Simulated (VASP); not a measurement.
Write the native input for VASP 6.6.1 that does the following.

```
Task                   : single point
Functional             : LDA
Potentials or basis    : VASP PAW LDA potentials, release 64 (Mg, S)
Cutoff                 : 600 eV
k mesh                 : 8 × 8 × 8
Occupations            : gaussian, width 0.02 eV
Spin                   : no spin polarisation
Dipole correction      : no
Further INCAR settings : ALGO = Normal; EDIFF = 1e-06; NBANDS = 11
```

The structure of MgS lies in POSCAR:

```
MgS
1.0
    0.0000000000      2.7969341207      2.7969341207
    2.7969341207      0.0000000000      2.7969341207
    2.7969341207      2.7969341207      0.0000000000
Mg S
1 1
Direct
    0.0000000000      0.0000000000      0.0000000000
    0.2500000000      0.2500000000      0.2500000000
```

The input as run:

INCAR

```
SYSTEM = MgS
ALGO = Normal
EDIFF = 1E-6
ENCUT = 600
GGA = CA
GGA_COMPAT = .False.
ISIF = 2
ISMEAR = 0
LASPH = .True.
LCHARG = .True.
LELF = .True.
LREAL = .False.
LVHAR = .True.
LWAVE = .False.
NBANDS = 11
NELM = 120
PREC = Accurate
SIGMA = 0.02
```

KPOINTS

```
k-points
0
Gamma
  8 8 8
  0 0 0
```

Potentials or basis: VASP PAW LDA potentials, release 64 (Mg, S).

Launch:

```sh
$ cat potpaw_LDA.64/Mg/POTCAR potpaw_LDA.64/S/POTCAR > POTCAR
$ mpirun -np 1 vasp_std > vasp.out
```

Results of the run:

```json
{"Pressure": "-0.3 GPa", "Band gap on the k mesh": "3.38 eV"}
```

Run time: 9.3 s on 1 thread of Intel Xeon 8481C, on a shared host, peak memory 0.16 GiB.
